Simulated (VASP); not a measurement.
# Co (Im-3m) in VASP: a series of runs

The runs below take Co through single point, with LDA.

Everything below comes from runs of VASP 6.6.1. Logs are shortened: lines on timing, memory, paths and dates and some standing lists are left out, and cuts for length are marked.

**1. The cell of the first run**

It takes space group Im-3m (No. 229, cubic). The conventional cell has a = 2.699 Å, b = 2.699 Å, c = 2.699 Å, α = 90.00°, β = 90.00°, γ = 90.00°. Co (site symmetry m-3m) has 14 Co at 2.34 to 2.70 Å within 3.1 Å.

This isn't the form of Co at room conditions, which is hcp.

**2. Single point, LDA (9.83 Å³/atom)**

The input, INCAR:

```
SYSTEM = Co
  PREC = Accurate
  ENCUT = 520
  EDIFF = 1E-6
  ISMEAR = -1
  SIGMA = 0.1
  LREAL = .False.
  LASPH = .True.
  NELM = 80
  ALGO = Normal
  ISIF = 2
  LWAVE = .False.
  LCHARG = .False.
  GGA = CA
  NBANDS = 10
```

The input, KPOINTS:

```
regular mesh
0
Gamma
  18 18 18
  0 0 0
```

The input, POSCAR:

```
Co
1.0
   -1.3493415908      1.3493415908      1.3493415908
    1.3493415908     -1.3493415908      1.3493415908
    1.3493415908      1.3493415908     -1.3493415908
Co
1
Direct
    0.0000000000      0.0000000000      0.0000000000
```

Potentials or basis: VASP PAW LDA potentials, release 64 (Co).

Launch:

```console
> cat potpaw_LDA.64/Co/POTCAR > POTCAR
> mpirun -np 1 vasp_std > vasp.out
```

OUTCAR:

```text
SYSTEM = Co
   PREC = Accurate
   ENCUT = 520
   EDIFF = 1E-6
   ISMEAR = -1
   LREAL = .False.
   LASPH = .True.
   NELM = 80
   ISIF = 2
   GGA = CA

 ion  position               nearest neighbor table
   1  0.000  0.000  0.000-

  LATTYP: Found a body centered cubic cell.
 ALAT       =     2.6986831816

  Lattice vectors:

 A1 = (  -1.3493415908,   1.3493415908,   1.3493415908)
 A2 = (   1.3493415908,  -1.3493415908,   1.3493415908)
 A3 = (   1.3493415908,   1.3493415908,  -1.3493415908)

Analysis of symmetry for initial positions (statically):
=====================================================================
 Subroutine PRICEL returns:
 Original cell was already a primitive cell.

 Routine SETGRP: Setting up the symmetry group for a
 body centered cubic supercell.

 Subroutine GETGRP returns: Found 48 space group operations
 (whereof 48 operations were pure point group operations)
 out of a pool of 48 trial point group operations.

The static configuration has the point symmetry O_h .

Analysis of symmetry for dynamics (positions and initial velocities):
=====================================================================
 Subroutine PRICEL returns:
 Original cell was already a primitive cell.

 Routine SETGRP: Setting up the symmetry group for a
 body centered cubic supercell.

 Subroutine GETGRP returns: Found 48 space group operations
 (whereof 48 operations were pure point group operations)
 out of a pool of 48 trial point group operations.

The dynamic configuration has the point symmetry O_h .

 Subroutine INISYM returns: Found 48 space group operations
 (whereof 48 operations are pure point group operations),
 and found     1 'primitive' translations

----------------------------------------------------------------------------------------

                                     Primitive cell

  volume of cell :       9.8271

  direct lattice vectors                    reciprocal lattice vectors
    -1.349341591  1.349341591  1.349341591     0.000000000  0.370551092  0.370551092
     1.349341591 -1.349341591  1.349341591     0.370551092  0.000000000  0.370551092
     1.349341591  1.349341591 -1.349341591     0.370551092  0.370551092  0.000000000

  length of vectors
     2.337128192  2.337128192  2.337128192     0.524038380  0.524038380  0.524038380

  position of ions in fractional coordinates (direct lattice)
     0.000000000  0.000000000  0.000000000

  ion indices of the primitive-cell ions
   primitive index   ion index
                 1           1

----------------------------------------------------------------------------------------

 KPOINTS: regular mesh

Automatic generation of k-mesh.
 Grid dimensions read from file:
 generate k-points for:   18   18   18

 Generating k-lattice:

  Cartesian coordinates                     Fractional coordinates (reciprocal lattice)
     0.000000000  0.020586172  0.020586172     0.055555556  0.000000000  0.000000000
     0.020586172  0.000000000  0.020586172     0.000000000  0.055555556  0.000000000
     0.020586172  0.020586172  0.000000000     0.000000000  0.000000000  0.055555556

  Length of vectors
     0.029113243  0.029113243  0.029113243

  Shift w.r.t. Gamma in fractional coordinates (k-lattice)
     0.000000000  0.000000000  0.000000000

 Subroutine IBZKPT returns following result:
 ===========================================

 Found    195 irreducible k-points:

 Following reciprocal coordinates:
            Coordinates               Weight
  0.000000  0.000000  0.000000      1.000000
  0.055556  0.000000  0.000000     12.000000
  0.111111  0.000000  0.000000     12.000000
  0.166667  0.000000  0.000000     12.000000
  0.222222  0.000000  0.000000     12.000000
  0.277778  0.000000  0.000000     12.000000
[... 16 lines left out ...]
  0.333333  0.111111  0.000000     48.000000
  0.388889  0.111111  0.000000     48.000000
 [... further k-points ...]
   k-points           NKPTS =    195   k-points in BZ     NKDIM =    195   number of bands    NBANDS=     10
   number of dos      NEDOS =    301   number of ions     NIONS =      1
   total plane-waves  NPLWV =   5832
   dimension x,y,z NGX =    18 NGY =   18 NGZ =   18
   dimension x,y,z NGXF=    36 NGYF=   36 NGZF=   36
   ions per type =               1
   NGX,Y,Z   is equivalent  to a cutoff of  12.80, 12.80, 12.80 a.u.
   NGXF,Y,Z  is equivalent  to a cutoff of  25.61, 25.61, 25.61 a.u.
 SYSTEM =  Co
   PREC   = accura    normal or accurate (medium, high low for compatibility)
   ISTART =      0    job   : 0-new  1-cont  2-samecut
   ICHARG =      2    charge: 1-file 2-atom 10-const
   ISPIN  =      1    spin polarized calculation?
   LNONCOLLINEAR =      F non collinear calculations
   LSORBIT =      F    spin-orbit coupling
   LASPH  =      T    aspherical Exc in radial PAW
   ENCUT  =  520.0 eV  38.22 Ry    6.18 a.u.   4.35  4.35  4.35*2*pi/ulx,y,z
   NELM   =     80;   NELMIN=  2; NELMDL= -5     # of ELM steps
   EDIFF  = 0.1E-05   stopping-criterion for ELM
   LREAL  =      F    real-space projection
   EDIFFG = 0.1E-04   stopping-criterion for IOM
   NSW    =      0    number of steps for IOM
   IBRION =     -1    ionic relax: 0-MD 1-quasi-New 2-CG
   NFREE  =      0    steps in history (QN), initial steepest desc. (CG)
   ISIF   =      2    stress and relaxation
   ISYM   =      2    0-nonsym 1-usesym 2-fastsym
   POTIM  = 0.5000    time-step for ionic-motion
   TEBEG  =    0.0;   TEEND  =   0.0 temperature during run
   PSTRESS=    0.0 pullay stress
   NELECT =       9.0000    total number of electrons
   NUPDOWN=      -1.0000    fix difference up-down
   EMIN   =  10.00;   EMAX   =-10.00  energy-range for DOS
   EFERMI =   0.00;   METHOD = LEGACY
   ISMEAR =    -1;   SIGMA  =   0.10  broadening in eV -4-tet -1-fermi 0-gaus
   EFERMI_NEDOS =   21; number of points for ismear=-14 and -15
   IALGO  =     38    algorithm
   IMIX   =      4    mixing-type and parameters
     AMIX     =   0.40;   BMIX     =  1.00
     AMIX_MAG =   1.60;   BMIX_MAG =  1.00
  volume/ion in A,a.u.               =       9.83        66.32
  Fermi-wavevector in a.u.,A,eV,Ry     =   1.589817  3.004318 34.388965  2.527518
  Thomas-Fermi vector in A             =   2.688608
   LORBIT       =      0    0 simple, 1 ext, 2 COOP (PROOUT), +10 PAW based schemes
   GGA     = CA    functional components
   LHFCALC =     F    Hartree Fock is set to
   AEXX    =    0.0000 exact exchange contribution
   IVDW    =     0    specifies the selected vdW correction
   LEPSILON=     F    determine dielectric tensor
   LRPA    =     F    only Hartree local field effects (RPA)
 non-spin polarized calculation
  energy-cutoff  :      520.00
  volume of cell :        9.83
 maximum number of plane-waves:       274
 NGX is ok and might be reduce to    18
   NGX =  9   NGY =  9   NGZ =  9

 number of electron       8.9999994 magnetization

 Free energy of the ion-electron system (eV)
  ---------------------------------------------------
  ext. energy  EPLUGINS =         0.00000000
  ---------------------------------------------------
  free energy    TOTEN  =        -7.84609892 eV

  energy without entropy =       -7.74116976  energy(sigma->0) =       -7.79363434

 E-fermi :  11.3452     XC(G=0): -14.3399

 val. band max:       11.3447396372   @ k =   0.3333   0.2778   0.0000
 cond. band min:      11.3475168779   @ k =   0.3889   0.1667   0.0556
 fundamental gap:      0.0027772407
 Fermi energy:        11.3452393955

 k-point     1 :       0.0000    0.0000    0.0000
  band No.  band energies     occupation
      1       1.9913      2.00000
      2       9.2885      2.00000
      3       9.2885      2.00000
      4       9.2885      2.00000
      5      11.0362      1.91302
      6      11.0362      1.91302
      7      38.1562      0.00000
      8      38.1562      0.00000
      9      38.1562      0.00000
     10      44.3899      0.00000

 k-point     2 :       0.0556    0.0000    0.0000
  band No.  band energies     occupation
      1       2.1321      2.00000
      2       9.2476      2.00000
      3       9.2844      2.00000
      4       9.3659      2.00000
      5      10.9931      1.94259
      6      11.0393      1.91036
      7      37.3470      0.00000
      8      37.9956      0.00000
      9      38.0991      0.00000
     10      43.7047      0.00000

 k-point     3 :       0.1111    0.0000    0.0000
  band No.  band energies     occupation
      1       2.5462      2.00000
      2       9.1310      2.00000
      3       9.2619      2.00000
      4       9.5927      2.00000
      5      10.8891      1.97932
      6      11.0496      1.90109
      7      35.3785      0.00000
      8      37.3856      0.00000
      9      37.9517      0.00000
     10      42.8183      0.00000

 k-point     4 :       0.1667    0.0000    0.0000
  band No.  band energies     occupation
      1       3.2060      2.00000
      2       8.9557      2.00000
      3       9.2020      2.00000
      4       9.9519      2.00000
      5      10.7882      1.99241
      6      11.0691      1.88107
      7      32.8440      0.00000
      8      36.2880      0.00000
      9      37.7643      0.00000
     10      40.7249      0.00000

 k-point     5 :       0.2222    0.0000    0.0000
  band No.  band energies     occupation
      1       4.0517      2.00000
      2       8.7459      2.00000
      3       9.1208      2.00000
      4      10.4139      1.99982
      5      10.7510      1.99476
      6      11.0992      1.84260
      7      30.0878      0.00000
      8      34.9806      0.00000
      9      37.5792      0.00000
     10      38.7798      0.00000

 k-point     6 :       0.2778    0.0000    0.0000
  band No.  band energies     occupation
      1       4.9594      2.00000
      2       8.5286      2.00000
      3       9.1350      2.00000
      4      10.7885      1.99239
      5      10.9355      1.96731
      6      11.1390      1.77444
      7      27.3130      0.00000
      8      33.7196      0.00000
      9      37.0328      0.00000
     10      37.4193      0.00000
[... 183 lines left out ...]
 k-point    21 :       0.2222    0.1111   -0.0000
  band No.  band energies     occupation
      1       5.2998      2.00000
      2       8.5398      2.00000
      3       8.8415      2.00000
      4      10.6777      1.99748
      5      11.1881      1.65597
      6      11.3902      0.77900
      7      27.5311      0.00000
      8      31.1355      0.00000
      9      35.4458      0.00000
     10      38.8235      0.00000

 k-point    22 :       0.2778    0.1111    0.0000
  band No.  band energies     occupation
      1       6.0331      2.00000
      2       8.3467      2.00000
      3       9.0212      2.00000
      4      10.7732      1.99347
      5      11.2868      1.28398
      6      12.0230      0.00228
      7      24.8858      0.00000
      8      30.2084      0.00000
      9      34.2119      0.00000
     10      38.7451      0.00000

 k-point    23 :       0.3333    0.1111    0.0000
  band No.  band energies     occupation
      1       6.4085      2.00000
      2       8.2007      2.00000
      3       9.4995      2.00000
      4      10.8845      1.98024
      5      11.3817      0.81964
      6      12.7589      0.00000
      7      22.4790      0.00000
      8      29.5034      0.00000
      9      33.2713      0.00000
     10      38.6753      0.00000

 k-point    24 :       0.3889    0.1111    0.0000
  band No.  band energies     occupation
      1       6.5130      2.00000
      2       8.1099      2.00000
      3       9.9807      2.00000
      4      10.9475      1.96321
      5      11.5243      0.28600
      6      13.5259      0.00000
      7      20.5810      0.00000
      8      29.0565      0.00000
      9      32.6785      0.00000
     10      38.6299      0.00000

 [... further k-points ...]

------------------------ aborting loop because EDIFF is reached ----------------------------------------

  FORCE on cell =-STRESS in cart. coord.  units (eV):
  Direction    XX          YY          ZZ          XY          YZ          ZX
  --------------------------------------------------------------------------------------
  -------------------------------------------------------------------------------------
  Total       -0.0523084     -0.0523084     -0.0523084      0.0000000      0.0000000     -0.0000000
  in kB       -8.5281845     -8.5281845     -8.5281845      0.0000000      0.0000000     -0.0000000
  external PRESSURE =      -8.5281845 kB  Pullay stress =       0.0000000 kB

 VOLUME and BASIS-vectors are now :
 -----------------------------------------------------------------------------
  energy-cutoff  :      520.00
  volume of cell :        9.83
      direct lattice vectors                 reciprocal lattice vectors
    -1.349341591  1.349341591  1.349341591     0.000000000  0.370551092  0.370551092
     1.349341591 -1.349341591  1.349341591     0.370551092  0.000000000  0.370551092
     1.349341591  1.349341591 -1.349341591     0.370551092  0.370551092  0.000000000

 POSITION                                       TOTAL-FORCE (eV/Angst)
 -----------------------------------------------------------------------------------
      0.00000      0.00000      0.00000         0.000000     -0.000000     -0.000000
 -----------------------------------------------------------------------------------
    total drift:                                0.000000     -0.000000      0.000000

  FREE ENERGIE OF THE ION-ELECTRON SYSTEM (eV)
  ---------------------------------------------------
  free  energy   TOTEN  =        -7.8460989189 eV

  energy  without entropy=       -7.7411697582  energy(sigma->0) =       -7.79363434
```

Run time: 25 s. Hardware: 1 thread of AMD EPYC 7R13, shared host; peak memory 0.1 GiB.

Results:

```yaml
Free_energy: -7.8461 eV
Pressure: -0.9 GPa
Band_gap_on_the_k_mesh: zero (an odd number of electrons rules out a gap without spin polarisation)
```

Caveat: the run has no spin polarisation.

**3. Single point, LDA (10.22 Å³/atom)**

This run uses another cell than the first one, of 10.22 Å³/atom.

The input, INCAR:

```
PREC = Accurate
ENCUT = 520
EDIFF = 1E-7
ISMEAR = -1
SIGMA = 0.1
LREAL = False
LASPH = True
NELM = 80
ALGO = Normal
ISIF = 2
LWAVE = False
LCHARG = True
LELF = True
LVHAR = True
NBANDS = 10
```

The input, KPOINTS:

```
regular mesh
0
Gamma
  18 18 18
```

The input, POSCAR:

```
Co
1.0
   -1.3670981217      1.3670981217      1.3670981217
    1.3670981217     -1.3670981217      1.3670981217
    1.3670981217      1.3670981217     -1.3670981217
Co
1
Direct
    0.0000000000      0.0000000000      0.0000000000
```

Potentials or basis: VASP PAW LDA potentials, release 64 (Co).

Launch:

```console
> cat potpaw_LDA.64/Co/POTCAR > POTCAR
> mpirun -np 1 vasp_std > vasp.out
```

Wall time 32 s (1 thread of AMD EPYC 7R13, shared host); peak memory 0.1 GiB.

It converged, with:

| Item | Value |
| --- | --- |
| Free energy | -7.8310 eV |
| Pressure | -11.1 GPa |
| Band gap on the k mesh | zero (an odd number of electrons rules out a gap without spin polarisation) |

Levels at points of the mesh, in eV from the Fermi level:
```tsv
k point	band 2	band 3	band 4	band 5	band 6	band 7	band 8	band 9
(0.00, 0.00, 0.00)	-1.94	-1.94	-1.94	-0.29	-0.29	26.44	26.44	26.44
(0.50, 0.00, 0.00)	-3.13	-0.34	-0.08	0.43	0.94	8.03	19.47	21.44
(0.50, 0.50, 0.50)	-4.51	0.65	0.65	0.65	10.48	10.48	10.48	16.93
```

Caveat: the cell stands under tension; the run has no spin polarisation.
